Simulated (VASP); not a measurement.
SnSe2, 3 atoms in the cell. Symmetry: P-3m1, No. 164, trigonal system. The conventional cell has a = 3.811 Å, b = 3.811 Å, c = 6.137 Å, α = 90.00°, β = 90.00°, γ = 120.00°. Within 3.5 Å of Sn (site symmetry -3m) lie 6 Se at 2.68 Å. Se (site symmetry 3m) has 3 Sn at 2.68 Å within 3.5 Å. 

| Item | Value |
| --- | --- |
| Program | VASP 6.6.1 |
| Task | single point |
| Functional | LDA |
| Potentials or basis | VASP PAW LDA potentials, release 64 (Sn_d, Se) |
| Cutoff | 500 eV |
| k mesh | 6 × 6 × 4 |
| Occupations | gaussian, width 0.1 eV |
| Spin | no spin polarisation |
| Dipole correction | no |
| Further INCAR settings | ALGO = Normal; EDIFF = 1e-06; NBANDS = 20 |

Potentials or basis: VASP PAW LDA potentials, release 64 (Sn_d, Se).

Launch:

```bash
$ cat potpaw_LDA.64/Sn_d/POTCAR potpaw_LDA.64/Se/POTCAR > POTCAR
$ mpirun -np 1 vasp_std > vasp.out
```

Hardware: 1 thread of Intel(R) Xeon(R) Processor (Emerald Rapids), with other jobs on the host.

Problem. How long does it take, and how much memory?

Solution. Wall time 26 s on 1 thread of Intel(R) Xeon(R) Processor (Emerald Rapids), with other jobs on the host, peak memory 0.17 GiB. Counts: scf iterations 12, k points 24.
